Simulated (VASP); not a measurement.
Wanted: the native input for a VASP 6.6.1 run.

```
Task                   : relaxation of cell and atoms
Functional             : PBE
Potentials or basis    : VASP PAW PBE potentials, release 64 (Ga_d, B, Sb)
Cutoff                 : 600 eV
k mesh                 : 6 × 6 × 2
Occupations            : gaussian, width 0.1 eV
Spin                   : no spin polarisation
Dipole correction      : no
Further INCAR settings : ALGO = Normal; EDIFF = 1e-06; IBRION = 2; EDIFFG = -0.04; NSW = 90; ISIF = 3
```

The structure of Ga3BSb2 lies in POSCAR:

```
Ga3BSb2
1.0
    3.3902328300      0.0000000000      0.0000000000
    0.0000000000      3.3902328300      0.0000000000
    0.0000000000      0.0000000000     10.2643885900
Ga B Sb
3 1 2
Direct
    0.0000000000      0.0000000000      0.8390681100
    0.0000000000      0.0000000000      0.1609318900
    0.0000000000      0.0000000000      0.5000000000
    0.5000000000      0.5000000000      0.0000000000
    0.5000000000      0.5000000000      0.3248246900
    0.5000000000      0.5000000000      0.6751753100
```

The cell was generated, and may not be a known phase.

One way to write it, as run:

INCAR

```
PREC = Accurate ; ENCUT = 600
EDIFF = 1E-6 ; ISMEAR = 0
SIGMA = 0.1 ; LREAL = False
LASPH = True ; NELM = 60
ALGO = Normal ; ISIF = 3
LWAVE = False ; LCHARG = False
GGA = PE ; IBRION = 2
NSW = 90 ; EDIFFG = -0.04
```

KPOINTS

```
Automatic mesh
0
Gamma
  6 6 2
```

Potentials or basis: VASP PAW PBE potentials, release 64 (Ga_d, B, Sb).

Command:

```console
$ cat potpaw_PBE.64/Ga_d/POTCAR potpaw_PBE.64/B/POTCAR potpaw_PBE.64/Sb/POTCAR > POTCAR
$ mpirun -np 1 vasp_std > vasp.out
```

Results of the run:

```
Relaxed volume                        : 20.67 Å³/atom
Relaxed cell                          : a = 3.025 Å, b = 3.025 Å, c = 13.552 Å, α = 90.00°, β = 90.00°, γ = 90.00°
Space group after relaxing (to 0.1 Å) : P4/mmm (No. 123)
Energy gained by relaxing             : 207.4 meV/atom
Ionic steps                           : 31
Pressure after relaxing               : 0.1 GPa
Largest force after relaxing          : 0.037 eV/Å
Band gap on the k mesh                : zero (bands 26 and 27 overlap by 4.82 eV)
```

Caveat: a cell axis changed by over 15 % at a fixed basis, so the end point is rough; spin-orbit coupling is left out, which moves the levels of the heavy elements.

Run time: 26 min on 1 thread of Intel(R) Xeon(R) Platinum 8259CL CPU @ 2.50GHz (Skylake/Cascade Lake), with other jobs on the host, peak memory 0.31 GiB.
